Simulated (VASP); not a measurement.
# Pd3PtSe8 (P-3m1) in VASP: single point with r2SCAN

Aim: the single point of Pd3PtSe8 with r2SCAN.

All numbers are computed with VASP 6.6.1; they aren't measurements. Logs are shortened: lines on timing, memory, paths and dates and some standing lists are left out, and cuts for length are marked.

### Step 1. The cell of the first run

It takes space group P-3m1 (No. 164, trigonal). Conventional cell: a = 7.601 Å, b = 7.601 Å, c = 5.008 Å, α = 90.00°, β = 90.00°, γ = 120.00°. Within 3.3 Å of Pd (site symmetry 2/m) lie 6 Se at 2.53 to 2.56 Å. Within 3.3 Å of Pt (site symmetry -3m) lie 6 Se at 2.53 Å. Within 3.4 Å of Se (site symmetry m) lie 1 Pt at 2.53 Å and 2 Pd at 2.56 Å and 6 Se at 3.24 to 3.39 Å. Within 3.4 Å of Se (site symmetry 3m) lie 3 Pd at 2.53 Å and 6 Se at 3.30 to 3.39 Å.

### Step 2. Single point, r2SCAN

File POSCAR:

```
Pd3PtSe8
1.0
    7.6012482445      0.0000000029      0.0000000000
   -3.8006241248      6.5828740788      0.0000000000
    0.0000000000      0.0000000000      5.0083592524
Pd Pt Se
3 1 8
Direct
    0.5000000000      0.0000000000      0.0000000000
    0.5000000000      0.5000000000      0.0000000000
    0.0000000000      0.5000000000      0.0000000000
    0.0000000000      0.0000000000      0.0000000000
    0.8350588190      0.1649411810      0.7403734169
    0.8350588190      0.6701176380      0.7403734169
    0.3298823620      0.1649411810      0.7403734169
    0.3333333333      0.6666666667      0.7486658360
    0.6666666667      0.3333333333      0.2513341640
    0.6701176380      0.8350588190      0.2596265831
    0.1649411810      0.3298823620      0.2596265831
    0.1649411810      0.8350588190      0.2596265831
```

File INCAR.step1:

```
SYSTEM = Pd3PtSe8
PREC = Accurate
ENCUT = 520
ISMEAR = 0
SIGMA = 0.1
LREAL = .FALSE.
LASPH = .TRUE.
NELM = 100
NBANDS = 56
GGA = PE
ALGO = Normal
EDIFF = 1E-4
LWAVE = .TRUE.
LCHARG = .FALSE.
```

File INCAR.step2:

```
SYSTEM = Pd3PtSe8
PREC = Accurate
ENCUT = 520
EDIFF = 1E-6
ISMEAR = 0
SIGMA = 0.1
LREAL = .FALSE.
LASPH = .TRUE.
NELM = 100
ALGO = Normal
ISIF = 2
LWAVE = .FALSE.
LCHARG = .TRUE.
METAGGA = R2SCAN
LMIXTAU = .TRUE.
LELF = .TRUE.
LVHAR = .TRUE.
NBANDS = 56
ISTART = 1
```

File KPOINTS:

```
Automatic mesh
0
G
  6 6 8
  0 0 0
```

Potentials or basis: VASP PAW PBE potentials, release 64 (Pd, Pt, Se).

Command:

```sh
> cat potpaw_PBE.64/Pd/POTCAR potpaw_PBE.64/Pt/POTCAR potpaw_PBE.64/Se/POTCAR > POTCAR
> cp INCAR.step1 INCAR
> mpirun -np 1 vasp_std > vasp.out
> cp INCAR.step2 INCAR
> mpirun -np 1 vasp_std > vasp.out
```

OUTCAR:

```text
SYSTEM = Pd3PtSe8
   PREC = Accurate
   ENCUT = 520
   EDIFF = 1E-6
   ISMEAR = 0
   LREAL = .FALSE.
   LASPH = .TRUE.
   NELM = 100
   ISIF = 2
   METAGGA = R2SCAN
   ISTART = 1

 ion  position               nearest neighbor table
   1  0.500  0.000  0.000-   8 2.53   9 2.53   5 2.56  12 2.56  10 2.56   7 2.56
   2  0.500  0.500  0.000-   8 2.53   9 2.53   6 2.56  11 2.56  10 2.56   7 2.56
   3  0.000  0.500  0.000-   8 2.53   9 2.53   6 2.56  11 2.56   5 2.56  12 2.56
   4  0.000  0.000  0.000-   7 2.53  10 2.53   5 2.53  12 2.53  11 2.53   6 2.53
   5  0.835  0.165  0.740-   4 2.53   1 2.56   3 2.56
   6  0.835  0.670  0.740-   4 2.53   2 2.56   3 2.56
   7  0.330  0.165  0.740-   4 2.53   1 2.56   2 2.56
   8  0.333  0.667  0.749-   3 2.53   1 2.53   2 2.53
   9  0.667  0.333  0.251-   3 2.53   1 2.53   2 2.53
  10  0.670  0.835  0.260-   4 2.53   1 2.56   2 2.56
  11  0.165  0.330  0.260-   4 2.53   2 2.56   3 2.56
  12  0.165  0.835  0.260-   4 2.53   1 2.56   3 2.56

  LATTYP: Found a hexagonal cell.
 ALAT       =     7.6012482445
 C/A-ratio  =     0.6588864212

  Lattice vectors:

 A1 = (   7.6012482445,   0.0000000029,   0.0000000000)
 A2 = (  -3.8006241248,   6.5828740788,   0.0000000000)
 A3 = (   0.0000000000,   0.0000000000,   5.0083592524)

Analysis of symmetry for initial positions (statically):
=====================================================================
 Subroutine PRICEL returns:
 Original cell was already a primitive cell.

 Routine SETGRP: Setting up the symmetry group for a
 hexagonal supercell.

 Subroutine GETGRP returns: Found 12 space group operations
 (whereof 12 operations were pure point group operations)
 out of a pool of 24 trial point group operations.

The static configuration has the point symmetry D_3d.

Analysis of symmetry for dynamics (positions and initial velocities):
=====================================================================
 Subroutine PRICEL returns:
 Original cell was already a primitive cell.

 Routine SETGRP: Setting up the symmetry group for a
 hexagonal supercell.

 Subroutine GETGRP returns: Found 12 space group operations
 (whereof 12 operations were pure point group operations)
 out of a pool of 24 trial point group operations.

The dynamic configuration has the point symmetry D_3d.

 Subroutine INISYM returns: Found 12 space group operations
 (whereof 12 operations are pure point group operations),
 and found     1 'primitive' translations

----------------------------------------------------------------------------------------

                                     Primitive cell

  volume of cell :     250.6086

  direct lattice vectors                    reciprocal lattice vectors
     7.601248244  0.000000003  0.000000000     0.131557340  0.075954666  0.000000000
    -3.800624125  6.582874079  0.000000000    -0.000000000  0.151909331  0.000000000
     0.000000000  0.000000000  5.008359252     0.000000000  0.000000000  0.199666188

  length of vectors
     7.601248244  7.601248245  5.008359252     0.151909331  0.151909331  0.199666188

  position of ions in fractional coordinates (direct lattice)
     0.500000000  0.000000000  0.000000000
     0.500000000  0.500000000  0.000000000
     0.000000000  0.500000000  0.000000000
     0.000000000  0.000000000  0.000000000
     0.835058819  0.164941181  0.740373417
     0.835058819  0.670117638  0.740373417
     0.329882362  0.164941181  0.740373417
     0.333333333  0.666666667  0.748665836
     0.666666667  0.333333333  0.251334164
     0.670117638  0.835058819  0.259626583
     0.164941181  0.329882362  0.259626583
     0.164941181  0.835058819  0.259626583

  ion indices of the primitive-cell ions
   primitive index   ion index
                 1           1
                 2           2
                 3           3
                 4           4
                 5           5
                 6           6
                 7           7
                 8           8
                 9           9
                10          10
                11          11
                12          12

----------------------------------------------------------------------------------------

 KPOINTS: Automatic mesh

Automatic generation of k-mesh.
 Grid dimensions read from file:
 generate k-points for:    6    6    8

 Generating k-lattice:

  Cartesian coordinates                     Fractional coordinates (reciprocal lattice)
     0.021926223  0.012659111  0.000000000     0.166666667 -0.000000000  0.000000000
    -0.000000000  0.025318222  0.000000000    -0.000000000  0.166666667  0.000000000
     0.000000000  0.000000000  0.024958273     0.000000000  0.000000000  0.125000000

  Length of vectors
     0.025318222  0.025318222  0.024958273

  Shift w.r.t. Gamma in fractional coordinates (k-lattice)
     0.000000000  0.000000000  0.000000000

 Subroutine IBZKPT returns following result:
 ===========================================

 Found     44 irreducible k-points:

 Following reciprocal coordinates:
            Coordinates               Weight
  0.000000  0.000000  0.000000      1.000000
  0.166667  0.000000  0.000000      6.000000
  0.333333 -0.000000  0.000000      6.000000
  0.500000  0.000000  0.000000      3.000000
  0.166667  0.166667  0.000000      6.000000
  0.333333  0.166667  0.000000     12.000000
[... 16 lines left out ...]
  0.500000  0.000000  0.250000      6.000000
  0.166667  0.166667  0.250000     12.000000
 [... further k-points ...]
   k-points           NKPTS =     44   k-points in BZ     NKDIM =     44   number of bands    NBANDS=     56
   number of dos      NEDOS =    301   number of ions     NIONS =     12
   total plane-waves  NPLWV = 144000
   dimension x,y,z NGX =    60 NGY =   60 NGZ =   40
   dimension x,y,z NGXF=   120 NGYF=  120 NGZF=   80
   ions per type =               3   1   8
   NGX,Y,Z   is equivalent  to a cutoff of  13.12, 13.12, 13.28 a.u.
   NGXF,Y,Z  is equivalent  to a cutoff of  26.25, 26.25, 26.55 a.u.
 SYSTEM =  Pd3PtSe8
   PREC   = accura    normal or accurate (medium, high low for compatibility)
   ISTART =      1    job   : 0-new  1-cont  2-samecut
   ICHARG =      0    charge: 1-file 2-atom 10-const
   ISPIN  =      1    spin polarized calculation?
   LNONCOLLINEAR =      F non collinear calculations
   LSORBIT =      F    spin-orbit coupling
   LASPH  =      T    aspherical Exc in radial PAW
   ENCUT  =  520.0 eV  38.22 Ry    6.18 a.u.  14.13 14.13  9.31*2*pi/ulx,y,z
   NELM   =    100;   NELMIN=  2; NELMDL=  0     # of ELM steps
   EDIFF  = 0.1E-05   stopping-criterion for ELM
   LREAL  =      F    real-space projection
   EDIFFG = 0.1E-04   stopping-criterion for IOM
   NSW    =      0    number of steps for IOM
   IBRION =     -1    ionic relax: 0-MD 1-quasi-New 2-CG
   NFREE  =      0    steps in history (QN), initial steepest desc. (CG)
   ISIF   =      2    stress and relaxation
   ISYM   =      2    0-nonsym 1-usesym 2-fastsym
   POTIM  = 0.5000    time-step for ionic-motion
   TEBEG  =    0.0;   TEEND  =   0.0 temperature during run
   PSTRESS=    0.0 pullay stress
   NELECT =      88.0000    total number of electrons
   NUPDOWN=      -1.0000    fix difference up-down
   EMIN   =  10.00;   EMAX   =-10.00  energy-range for DOS
   EFERMI =   0.00;   METHOD = LEGACY
   ISMEAR =     0;   SIGMA  =   0.10  broadening in eV -4-tet -1-fermi 0-gaus
   EFERMI_NEDOS =   21; number of points for ismear=-14 and -15
   IALGO  =     38    algorithm
   IMIX   =      4    mixing-type and parameters
     AMIX     =   0.40;   BMIX     =  1.00
     AMIX_MAG =   1.60;   BMIX_MAG =  1.00
  volume/ion in A,a.u.               =      20.88       140.93
  Fermi-wavevector in a.u.,A,eV,Ry     =   1.154969  2.182575 18.149545  1.333954
  Thomas-Fermi vector in A             =   2.291602
   LORBIT       =      0    0 simple, 1 ext, 2 COOP (PROOUT), +10 PAW based schemes
   METAGGA = R2SCAN    functional components
   LHFCALC =     F    Hartree Fock is set to
   AEXX    =    0.0000 exact exchange contribution
   IVDW    =     0    specifies the selected vdW correction
   LEPSILON=     F    determine dielectric tensor
   LRPA    =     F    only Hartree local field effects (RPA)
 non-spin polarized calculation
 Gauss-broadening in eV      SIGMA  =   0.10
  energy-cutoff  :      520.00
  volume of cell :      250.61
 maximum number of plane-waves:      6781
 NGX is ok and might be reduce to    60
   NGX = 29   NGY = 29   NGZ = 19

 number of electron      88.0000004 magnetization

 Free energy of the ion-electron system (eV)
  ---------------------------------------------------
  ext. energy  EPLUGINS =         0.00000000
  ---------------------------------------------------
  free energy    TOTEN  =      -238.95401053 eV

  energy without entropy =     -238.93208446  energy(sigma->0) =     -238.94304749

 E-fermi :   5.3560     XC(G=0): -11.0453

 val. band max:        5.3469571093   @ k =   0.0000   0.3333   0.1250
 cond. band min:       5.3602477491   @ k =   0.3333   0.3333   0.5000
 fundamental gap:      0.0132906398
 Fermi energy:         5.3560063644

 k-point     1 :       0.0000    0.0000    0.0000
  band No.  band energies     occupation
      1     -10.0556      2.00000
      2      -8.5328      2.00000
      3      -8.5328      2.00000
      4      -8.4031      2.00000
      5      -8.1858      2.00000
      6      -8.1858      2.00000
[... 48 lines left out ...]
     55      10.9462      0.00000
     56      11.0901      0.00000

 k-point     2 :       0.1667    0.0000    0.0000
  band No.  band energies     occupation
      1      -9.9889      2.00000
      2      -8.7392      2.00000
      3      -8.5774      2.00000
      4      -8.5039      2.00000
      5      -8.1346      2.00000
      6      -8.0936      2.00000
[... 1291 lines left out ...]
  band No.  band energies     occupation
      1      -9.6094      2.00000
      2      -8.8094      2.00000
      3      -8.6631      2.00000
      4      -8.3922      2.00000
      5      -8.1458      2.00000
      6      -8.1271      2.00000
[... 48 lines left out ...]
     55      11.3767      0.00000
     56      11.5574      0.00000

 [... further k-points ...]

------------------------ aborting loop because EDIFF is reached ----------------------------------------

  FORCE on cell =-STRESS in cart. coord.  units (eV):
  Direction    XX          YY          ZZ          XY          YZ          ZX
  --------------------------------------------------------------------------------------
  -------------------------------------------------------------------------------------
  Total       -3.8752475     -3.8752475     -1.4553643      0.0000000     -0.0000000      0.0000000
  in kB      -24.7750246    -24.7750246     -9.3043569      0.0000000     -0.0000000      0.0000000
  external PRESSURE =     -19.6181354 kB  Pullay stress =       0.0000000 kB

 VOLUME and BASIS-vectors are now :
 -----------------------------------------------------------------------------
  energy-cutoff  :      520.00
  volume of cell :      250.61
      direct lattice vectors                 reciprocal lattice vectors
     7.601248244  0.000000003  0.000000000     0.131557340  0.075954666  0.000000000
    -3.800624125  6.582874079  0.000000000    -0.000000000  0.151909331  0.000000000
     0.000000000  0.000000000  5.008359252     0.000000000  0.000000000  0.199666188

 POSITION                                       TOTAL-FORCE (eV/Angst)
 -----------------------------------------------------------------------------------
      3.80062      0.00000      0.00000        -0.000000      0.000000      0.000000
      1.90031      3.29144      0.00000        -0.000000      0.000000      0.000000
     -1.90031      3.29144      0.00000        -0.000000      0.000000      0.000000
      0.00000      0.00000      0.00000        -0.000000      0.000000      0.000000
      5.72061      1.08579      3.70806         0.026683     -0.015405      0.172952
      3.80062      4.41130      3.70806        -0.000000      0.030810      0.172952
      1.88064      1.08579      3.70806        -0.026683     -0.015405      0.172952
     -0.00000      4.38858      3.74959        -0.000000      0.000000      0.148999
      3.80062      2.19429      1.25877        -0.000000      0.000000     -0.148999
      1.91999      5.49709      1.30030         0.026683      0.015405     -0.172952
     -0.00000      2.17157      1.30030         0.000000     -0.030810     -0.172952
     -1.91999      5.49709      1.30030        -0.026683      0.015405     -0.172952
 -----------------------------------------------------------------------------------
    total drift:                               -0.000000     -0.000000     -0.000000

  FREE ENERGIE OF THE ION-ELECTRON SYSTEM (eV)
  ---------------------------------------------------
  free  energy   TOTEN  =      -238.9540105281 eV

  energy  without entropy=     -238.9320844593  energy(sigma->0) =     -238.94304749
```

It took 38 min on 1 thread of Oxide Virtual Turin-like, shared host; peak memory 0.72 GiB.

Results:

* Free energy: -238.9540 eV
* Pressure: -2.0 GPa
* Largest force: 0.176 eV/Å
* Band gap on the k mesh: zero (bands 44 and 45 overlap by 0.69 eV)

Forces on the atoms (eV/Å):
```
Pd   0.000  0.000  0.000
Pd   0.000  0.000  0.000
Pd   0.000  0.000  0.000
Pt   0.000  0.000  0.000
Se   0.027 -0.015  0.173
Se   0.000  0.031  0.173
Se  -0.027 -0.015  0.173
Se   0.000  0.000  0.149
Se   0.000  0.000 -0.149
Se   0.027  0.015 -0.173
Se   0.000 -0.031 -0.173
Se  -0.027  0.015 -0.173
```

Stress tensor (GPa, compression positive):
```
-2.48  0.00  0.00
 0.00 -2.48  0.00
 0.00  0.00 -0.93
```

Levels at points of the mesh, in eV from the Fermi level:
| k point | band 42 | band 43 | band 44 | band 45 | band 46 | band 47 |
| --- | --- | --- | --- | --- | --- | --- |
| (0.00, 0.00, 0.00) | -0.68 | -0.68 | 0.42 | 0.50 | 0.50 | 0.90 |
| (0.50, 0.00, 0.00) | -1.00 | -0.91 | -0.70 | -0.03 | 0.35 | 0.58 |
| (0.00, 0.00, 0.50) | -0.94 | -0.83 | -0.83 | 0.47 | 0.75 | 0.75 |
| (0.50, 0.00, 0.50) | -1.16 | -1.16 | -1.03 | 0.48 | 0.80 | 0.87 |

Caveat: the PAW data sets were made with another functional, which shifts forces and pressure a little; spin-orbit coupling is left out, which moves the levels of the heavy elements.
